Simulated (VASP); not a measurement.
# Fe (P6_3/mmc) in VASP: notebook

The runs below take Fe through single point, relaxation of shape and atoms at fixed volume, with PBEsol.

Everything below comes from runs of VASP 6.6.1. Logs are shortened: lines on timing, memory, paths and dates and some standing lists are left out, and cuts for length are marked.

**1. The cell of the first run**

Symmetry: P6_3/mmc, No. 194, hexagonal system. Conventional cell: a = 2.434 Å, b = 2.434 Å, c = 3.842 Å, α = 90.00°, β = 90.00°, γ = 120.00°. Fe (site symmetry -6m2) has 12 Fe at 2.38 to 2.43 Å within 3.1 Å.

**2. Single point, PBEsol**

Contents of INCAR:

```
SYSTEM = Fe
PREC = Accurate ; ENCUT = 520
EDIFF = 1E-6 ; ISMEAR = 0
SIGMA = 0.1 ; LREAL = .False.
LASPH = .True. ; NELM = 60
ALGO = Normal ; ISIF = 2
LWAVE = .False. ; LCHARG = .False.
GGA = PS ; NBANDS = 15
```

Contents of KPOINTS:

```
regular mesh
0
Gamma
  18 18 12
  0 0 0
```

Contents of POSCAR:

```
Fe
1.0
    2.4341575853      0.0000000000      0.0000000000
   -1.2170787927      2.1080423057      0.0000000000
    0.0000000000      0.0000000000      3.8419344700
Fe
2
Direct
    0.3333333300      0.6666666700      0.2500000000
    0.6666666700      0.3333333300      0.7500000000
```

Potentials or basis: VASP PAW PBE potentials, release 64 (Fe).

Launch:

```bash
$ cat potpaw_PBE.64/Fe/POTCAR > POTCAR
$ mpirun -np 1 vasp_std > vasp.out
```

OUTCAR:

```text
SYSTEM = Fe
   PREC = Accurate
   ENCUT = 520
   EDIFF = 1E-6
   ISMEAR = 0
   LREAL = .False.
   LASPH = .True.
   NELM = 60
   ISIF = 2
   GGA = PS

 ion  position               nearest neighbor table
   1  0.333  0.667  0.250-   2 2.38   2 2.38   2 2.38   2 2.38   2 2.38   2 2.38
   2  0.667  0.333  0.750-   1 2.38   1 2.38   1 2.38   1 2.38   1 2.38   1 2.38

  LATTYP: Found a hexagonal cell.
 ALAT       =     2.4341575853
 C/A-ratio  =     1.5783425417

  Lattice vectors:

 A1 = (   2.4341575853,   0.0000000000,   0.0000000000)
 A2 = (  -1.2170787927,   2.1080423057,   0.0000000000)
 A3 = (   0.0000000000,   0.0000000000,   3.8419344700)

Analysis of symmetry for initial positions (statically):
=====================================================================
 Subroutine PRICEL returns:
 Original cell was already a primitive cell.

 Routine SETGRP: Setting up the symmetry group for a
 hexagonal supercell.

 Subroutine GETGRP returns: Found 24 space group operations
 (whereof 12 operations were pure point group operations)
 out of a pool of 24 trial point group operations.

The static configuration has the point symmetry D_3d.
 The point group associated with its full space group is D_6h.

Analysis of symmetry for dynamics (positions and initial velocities):
=====================================================================
 Subroutine PRICEL returns:
 Original cell was already a primitive cell.

 Routine SETGRP: Setting up the symmetry group for a
 hexagonal supercell.

 Subroutine GETGRP returns: Found 24 space group operations
 (whereof 12 operations were pure point group operations)
 out of a pool of 24 trial point group operations.

The dynamic configuration has the point symmetry D_3d.
 The point group associated with its full space group is D_6h.

 Subroutine INISYM returns: Found 24 space group operations
 (whereof 12 operations are pure point group operations),
 and found     1 'primitive' translations

----------------------------------------------------------------------------------------

                                     Primitive cell

  volume of cell :      19.7141

  direct lattice vectors                    reciprocal lattice vectors
     2.434157585  0.000000000  0.000000000     0.410819746  0.237186891  0.000000000
    -1.217078793  2.108042306  0.000000000     0.000000000  0.474373781  0.000000000
     0.000000000  0.000000000  3.841934470     0.000000000  0.000000000  0.260285543

  length of vectors
     2.434157585  2.434157585  3.841934470     0.474373781  0.474373781  0.260285543

  position of ions in fractional coordinates (direct lattice)
     0.333333330  0.666666670  0.250000000
     0.666666670  0.333333330  0.750000000

  ion indices of the primitive-cell ions
   primitive index   ion index
                 1           1
                 2           2

----------------------------------------------------------------------------------------

 KPOINTS: regular mesh

Automatic generation of k-mesh.
 Grid dimensions read from file:
 generate k-points for:   18   18   12

 Generating k-lattice:

  Cartesian coordinates                     Fractional coordinates (reciprocal lattice)
     0.022823319  0.013177049  0.000000000     0.055555556  0.000000000  0.000000000
     0.000000000  0.026354099  0.000000000     0.000000000  0.055555556  0.000000000
     0.000000000  0.000000000  0.021690462     0.000000000  0.000000000  0.083333333

  Length of vectors
     0.026354099  0.026354099  0.021690462

  Shift w.r.t. Gamma in fractional coordinates (k-lattice)
     0.000000000  0.000000000  0.000000000

 Subroutine IBZKPT returns following result:
 ===========================================

 Found    259 irreducible k-points:

 Following reciprocal coordinates:
            Coordinates               Weight
  0.000000  0.000000  0.000000      1.000000
  0.055556  0.000000  0.000000      6.000000
  0.111111  0.000000  0.000000      6.000000
  0.166667  0.000000  0.000000      6.000000
  0.222222  0.000000  0.000000      6.000000
  0.277778 -0.000000  0.000000      6.000000
[... 16 lines left out ...]
  0.333333  0.111111  0.000000     12.000000
  0.388889  0.111111  0.000000     12.000000
 [... further k-points ...]
   k-points           NKPTS =    259   k-points in BZ     NKDIM =    259   number of bands    NBANDS=     15
   number of dos      NEDOS =    301   number of ions     NIONS =      2
   total plane-waves  NPLWV =   9720
   dimension x,y,z NGX =    18 NGY =   18 NGZ =   30
   dimension x,y,z NGXF=    36 NGYF=   36 NGZF=   60
   ions per type =               2
   NGX,Y,Z   is equivalent  to a cutoff of  12.29, 12.29, 12.98 a.u.
   NGXF,Y,Z  is equivalent  to a cutoff of  24.59, 24.59, 25.96 a.u.
 SYSTEM =  Fe
   PREC   = accura    normal or accurate (medium, high low for compatibility)
   ISTART =      0    job   : 0-new  1-cont  2-samecut
   ICHARG =      2    charge: 1-file 2-atom 10-const
   ISPIN  =      1    spin polarized calculation?
   LNONCOLLINEAR =      F non collinear calculations
   LSORBIT =      F    spin-orbit coupling
   LASPH  =      T    aspherical Exc in radial PAW
   ENCUT  =  520.0 eV  38.22 Ry    6.18 a.u.   4.53  4.53  7.14*2*pi/ulx,y,z
   NELM   =     60;   NELMIN=  2; NELMDL= -5     # of ELM steps
   EDIFF  = 0.1E-05   stopping-criterion for ELM
   LREAL  =      F    real-space projection
   EDIFFG = 0.1E-04   stopping-criterion for IOM
   NSW    =      0    number of steps for IOM
   IBRION =     -1    ionic relax: 0-MD 1-quasi-New 2-CG
   NFREE  =      0    steps in history (QN), initial steepest desc. (CG)
   ISIF   =      2    stress and relaxation
   ISYM   =      2    0-nonsym 1-usesym 2-fastsym
   POTIM  = 0.5000    time-step for ionic-motion
   TEBEG  =    0.0;   TEEND  =   0.0 temperature during run
   PSTRESS=    0.0 pullay stress
   NELECT =      16.0000    total number of electrons
   NUPDOWN=      -1.0000    fix difference up-down
   EMIN   =  10.00;   EMAX   =-10.00  energy-range for DOS
   EFERMI =   0.00;   METHOD = LEGACY
   ISMEAR =     0;   SIGMA  =   0.10  broadening in eV -4-tet -1-fermi 0-gaus
   EFERMI_NEDOS =   21; number of points for ismear=-14 and -15
   IALGO  =     38    algorithm
   IMIX   =      4    mixing-type and parameters
     AMIX     =   0.40;   BMIX     =  1.00
     AMIX_MAG =   1.60;   BMIX_MAG =  1.00
  volume/ion in A,a.u.               =       9.86        66.52
  Fermi-wavevector in a.u.,A,eV,Ry     =   1.527058  2.885721 31.727505  2.331906
  Thomas-Fermi vector in A             =   2.635006
   LORBIT       =      0    0 simple, 1 ext, 2 COOP (PROOUT), +10 PAW based schemes
   GGA     = PS    functional components
   LHFCALC =     F    Hartree Fock is set to
   AEXX    =    0.0000 exact exchange contribution
   IVDW    =     0    specifies the selected vdW correction
   LEPSILON=     F    determine dielectric tensor
   LRPA    =     F    only Hartree local field effects (RPA)
 non-spin polarized calculation
 Gauss-broadening in eV      SIGMA  =   0.10
  energy-cutoff  :      520.00
  volume of cell :       19.71
 maximum number of plane-waves:       548
   NGX =  9   NGY =  9   NGZ = 15

 number of electron      16.0000009 magnetization

 Free energy of the ion-electron system (eV)
  ---------------------------------------------------
  ext. energy  EPLUGINS =         0.00000000
  ---------------------------------------------------
  free energy    TOTEN  =       -17.87515577 eV

  energy without entropy =      -17.86218038  energy(sigma->0) =      -17.86866807

 E-fermi :   7.1112     XC(G=0): -14.1484

 val. band max:        7.1082801962   @ k =   0.4444   0.0556   0.5000
 cond. band min:       7.1168778954   @ k =   0.2778   0.1667   0.1667
 fundamental gap:      0.0085976991
 Fermi energy:         7.1112224321

 k-point     1 :       0.0000    0.0000    0.0000
  band No.  band energies     occupation
      1      -2.0272      2.00000
      2       1.9617      2.00000
      3       5.3788      2.00000
      4       5.3788      2.00000
      5       5.5257      2.00000
      6       5.8743      2.00000
      7       5.8743      2.00000
      8       6.2258      2.00000
      9       6.2258      2.00000
     10       7.6663      0.00000
     11       7.8728      0.00000
     12       7.8728      0.00000
     13      16.2394      0.00000
     14      29.2637      0.00000
     15      33.0366      0.00000

 k-point     2 :       0.0556    0.0000    0.0000
  band No.  band energies     occupation
      1      -1.9091      2.00000
      2       2.0396      2.00000
      3       5.2017      2.00000
      4       5.4467      2.00000
      5       5.6757      2.00000
      6       5.8396      2.00000
      7       5.9337      2.00000
      8       6.1433      2.00000
      9       6.1782      2.00000
     10       6.8488      1.99979
     11       7.8963      0.00000
     12       8.8381      0.00000
     13      16.2441      0.00000
     14      28.8377      0.00000
     15      31.5920      0.00000

 k-point     3 :       0.1111    0.0000    0.0000
  band No.  band energies     occupation
      1      -1.5612      2.00000
      2       2.2569      2.00000
      3       4.9303      2.00000
      4       5.6459      2.00000
      5       5.6875      2.00000
      6       5.7193      2.00000
      7       5.9125      2.00000
      8       6.0490      2.00000
      9       6.1071      2.00000
     10       6.3472      2.00000
     11       7.9561      0.00000
     12       9.9946      0.00000
     13      16.2617      0.00000
     14      27.2663      0.00000
     15      30.3904      0.00000

 k-point     4 :       0.1667    0.0000    0.0000
  band No.  band energies     occupation
      1      -1.0047      2.00000
      2       2.5574      2.00000
      3       4.6395      2.00000
      4       4.9758      2.00000
      5       5.5890      2.00000
      6       5.8686      2.00000
      7       5.9614      2.00000
      8       6.1624      2.00000
      9       6.1771      2.00000
     10       6.3798      2.00000
     11       8.0309      0.00000
     12      11.2323      0.00000
     13      16.2999      0.00000
     14      24.9794      0.00000
     15      28.8951      0.00000
[... 307 lines left out ...]
 k-point    22 :       0.2778    0.1111    0.0000
  band No.  band energies     occupation
      1       1.6183      2.00000
      2       3.0179      2.00000
      3       3.3055      2.00000
      4       4.0846      2.00000
      5       5.1096      2.00000
      6       5.6605      2.00000
      7       5.7751      2.00000
      8       7.0608      1.52443
      9       7.5093      0.00000
     10       8.1517      0.00000
     11       8.1668      0.00000
     12      15.7172      0.00000
     13      16.2346      0.00000
     14      18.9668      0.00000
     15      22.2638      0.00000

 k-point    23 :       0.3333    0.1111    0.0000
  band No.  band energies     occupation
      1       2.2133      2.00000
      2       2.8489      2.00000
      3       3.0255      2.00000
      4       4.2858      2.00000
      5       5.0321      2.00000
      6       5.6165      2.00000
      7       5.8478      2.00000
      8       7.4739      0.00000
      9       7.8396      0.00000
     10       8.1725      0.00000
     11       8.8679      0.00000
     12      14.9378      0.00000
     13      17.1142      0.00000
     14      18.7975      0.00000
     15      21.5046      0.00000

 k-point    24 :       0.3889    0.1111    0.0000
  band No.  band energies     occupation
      1       2.5137      2.00000
      2       2.7291      2.00000
      3       2.8553      2.00000
      4       4.5415      2.00000
      5       4.9970      2.00000
      6       5.5002      2.00000
      7       5.9932      2.00000
      8       7.8275      0.00000
      9       8.0225      0.00000
     10       8.1843      0.00000
     11       9.7234      0.00000
     12      13.3380      0.00000
     13      18.4354      0.00000
     14      19.3348      0.00000
     15      20.9492      0.00000

 [... further k-points ...]

------------------------ aborting loop because EDIFF is reached ----------------------------------------

  FORCE on cell =-STRESS in cart. coord.  units (eV):
  Direction    XX          YY          ZZ          XY          YZ          ZX
  --------------------------------------------------------------------------------------
  -------------------------------------------------------------------------------------
  Total       -0.2584064     -0.2584064     -0.1623783      0.0000000     -0.0000000      0.0000000
  in kB      -21.0008032    -21.0008032    -13.1965541      0.0000000     -0.0000000      0.0000000
  external PRESSURE =     -18.3993868 kB  Pullay stress =       0.0000000 kB

 VOLUME and BASIS-vectors are now :
 -----------------------------------------------------------------------------
  energy-cutoff  :      520.00
  volume of cell :       19.71
      direct lattice vectors                 reciprocal lattice vectors
     2.434157585  0.000000000  0.000000000     0.410819746  0.237186891  0.000000000
    -1.217078793  2.108042306  0.000000000     0.000000000  0.474373781  0.000000000
     0.000000000  0.000000000  3.841934470     0.000000000  0.000000000  0.260285543

 POSITION                                       TOTAL-FORCE (eV/Angst)
 -----------------------------------------------------------------------------------
     -0.00000      1.40536      0.96048        -0.000000     -0.000000      0.000000
      1.21708      0.70268      2.88145         0.000000      0.000000      0.000000
 -----------------------------------------------------------------------------------
    total drift:                                0.000000     -0.000000     -0.000000

  FREE ENERGIE OF THE ION-ELECTRON SYSTEM (eV)
  ---------------------------------------------------
  free  energy   TOTEN  =       -17.8751557655 eV

  energy  without entropy=      -17.8621803774  energy(sigma->0) =      -17.86866807
```

Run time: 28 s. Hardware: 1 thread of Intel Xeon 6975P-C (Granite Rapids), shared host; peak memory 0.18 GiB.

Results:

```yaml
Free_energy: -17.8752 eV
Pressure: -1.8 GPa
Band_gap_on_the_k_mesh: zero (band 8 reaches 8.08 eV, above the bottom of band 9 at 6.06 eV)
```

Stress tensor (GPa, compression positive):
```
-2.10  0.00  0.00
 0.00 -2.10  0.00
 0.00  0.00 -1.32
```

Caveat: the PAW data sets were made with another functional, which shifts forces and pressure a little; the run has no spin polarisation. Spin polarisation is off, so any magnetic state and its effect on volume and gap are missing.

**3. Single point, PBEsol (volume scaled by 1.03, then relaxed in part)**

Contents of INCAR:

```
PREC     = Accurate       # precision mode
ENCUT    = 520            # plane-wave cutoff, eV
EDIFF    = 1E-6           # SCF threshold, eV
ISMEAR   = 0              # smearing method
SIGMA    = 0.1            # smearing width, eV
LREAL    = F              # projectors in reciprocal space
LASPH    = T              # aspherical terms in the spheres
NELM     = 80             # most SCF steps
ALGO     = Normal         # electronic algorithm
ISIF     = 2              # what is computed and relaxed
LWAVE    = F              # write WAVECAR
LCHARG   = F              # write CHGCAR
GGA      = PS             # functional
NBANDS   = 15             # bands
```

Contents of KPOINTS:

```
regular mesh
0
Gamma
  18 18 12
```

Contents of POSCAR:

```
Fe
1.0
    2.4536540234      0.0000000000      0.0000000000
   -1.2268270117      2.1249267164      0.0000000000
    0.0000000000      0.0000000000      3.8775479067
Fe
2
Direct
    0.3333333333      0.6666666667      0.2500000000
    0.6666666667      0.3333333333      0.7500000000
```

Potentials or basis: VASP PAW PBE potentials, release 64 (Fe).

Launch:

```bash
$ cat potpaw_PBE.64/Fe/POTCAR > POTCAR
$ mpirun -np 1 vasp_std > vasp.out
```

Wall time 31 s (1 thread of Intel Xeon 6975P-C (Granite Rapids), shared host); peak memory 0.18 GiB.

It converged, with:

* Free energy: -17.8574 eV
* Pressure: -9.3 GPa
* Band gap on the k mesh: zero (band 8 reaches 7.76 eV, above the bottom of band 9 at 5.81 eV)

Stress tensor (GPa, compression positive):
```
-9.29  0.00  0.00
 0.00 -9.29  0.00
 0.00  0.00 -9.42
```

Levels at points of the mesh, in eV from the Fermi level:
```
           k point  band 6  band 7  band 8  band 9  band 10  band 11
(0.00, 0.00, 0.00)   -1.19   -1.19   -0.85   -0.85     0.53     0.73
(0.50, 0.00, 0.00)   -1.53   -1.07    0.84    1.07     1.11     2.71
(0.00, 0.00, 0.50)   -1.79   -1.79   -1.79    0.34     0.34     0.34
(0.50, 0.00, 0.50)   -0.65    0.11    0.11    0.98     0.98     2.50
```

Caveat: the PAW data sets were made with another functional, which shifts forces and pressure a little; the run has no spin polarisation.

**4. Single point, PBEsol (volume scaled by 1.06, then relaxed in part)**

Contents of INCAR:

```
PREC = Accurate
ENCUT = 520
EDIFF = 1E-7
ISMEAR = 0
SIGMA = 0.1
LREAL = False
LASPH = True
NELM = 60
ALGO = Fast
ISIF = 2
LWAVE = False
LCHARG = False
GGA = PS
NBANDS = 15
```

KPOINTS is that of step 3.

Contents of POSCAR:

```
Fe
1.0
    2.4779594897      0.0000000000      0.0000000000
   -1.2389797448      2.1459758676      0.0000000000
    0.0000000000      0.0000000000      3.9125874613
Fe
2
Direct
    0.3333333333      0.6666666667      0.2500000000
    0.6666666667      0.3333333333      0.7500000000
```

Launch:

```bash
$ cat potpaw_PBE.64/Fe/POTCAR > POTCAR
$ mpirun -np 1 vasp_std > vasp.out
```

Run time: 35 s. Hardware: 1 thread of Intel Xeon 6975P-C (Granite Rapids), shared host; peak memory 0.18 GiB.

Results (log left out):

| Item | Value |
| --- | --- |
| Free energy | -17.8090 eV |
| Pressure | -16.8 GPa |
| Band gap on the k mesh | zero (band 8 reaches 7.39 eV, above the bottom of band 9 at 5.52 eV) |

Stress tensor (GPa, compression positive):
```
-16.80   0.00   0.00
  0.00 -16.80   0.00
  0.00   0.00 -16.92
```

Levels at points of the mesh, in eV from the Fermi level:
| k point | band 6 | band 7 | band 8 | band 9 | band 10 | band 11 |
| --- | --- | --- | --- | --- | --- | --- |
| (0.00, 0.00, 0.00) | -1.14 | -1.14 | -0.82 | -0.82 | 0.53 | 0.70 |
| (0.50, 0.00, 0.00) | -1.47 | -1.03 | 0.80 | 1.02 | 1.06 | 2.61 |
| (0.00, 0.00, 0.50) | -1.71 | -1.71 | -1.71 | 0.32 | 0.32 | 0.32 |
| (0.50, 0.00, 0.50) | -0.62 | 0.11 | 0.11 | 0.93 | 0.93 | 2.42 |

Caveat: the PAW data sets were made with another functional, which shifts forces and pressure a little; the run has no spin polarisation. Spin polarisation is off, so any magnetic state and its effect on volume and gap are missing.

(Continued in part 2 of 2.)
